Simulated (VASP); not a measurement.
Crystal: Mo.

```
Mo
1.0
    -1.57365    1.57365    1.57365
     1.57365   -1.57365    1.57365
     1.57365    1.57365   -1.57365
Mo
1
Cartesian
  0.0000 0.0000 0.0000
```

```yaml
Program: VASP 6.6.1
Task: relaxation of cell and atoms
Functional: LDA
Potentials_or_basis: VASP PAW LDA potentials, release 64 (Mo_sv)
Cutoff: 500 eV
k_mesh: 14 × 14 × 14
Occupations: fermi-dirac, width 0.1 eV
Spin: no spin polarisation
```

At the start: pressure -7.8 GPa; volume 15.59 Å³/atom.

Problem. Where does the relaxation end?

Solution. Over 4 steps the energy falls by 10.9 meV/atom and the volume is 15.15 Å³/atom (-2.8 %); space group Im-3m (No. 229, to 0.1 Å) before and after.

The path:
```tsv
step	energy change (eV)	largest force (eV/Å)	pressure (GPa)	volume (Å³)
1	0.0000	0.0000	-7.77	15.59
2	0.0889	0.0000	28.38	13.94
3	-0.0108	0.0000	-0.28	15.17
4	-0.0109	0.0000	-0.03	15.15
```

Final structure:
```yaml
crystal:
  lattice:
    - [-1.55884, 1.55884, 1.55884]
    - [1.55884, -1.55884, 1.55884]
    - [1.55884, 1.55884, -1.55884]
  atoms:
    - { symbol: Mo, position: [0.00000, 0.00000, 0.00000] }
```

Run time: the LDA cell relaxation behind this took 39 s (wall time) on one MPI rank of Intel Xeon (Emerald Rapids). The command was `mpirun -np 1 vasp_std > vasp.out`. The host was shared, so the time is rough.
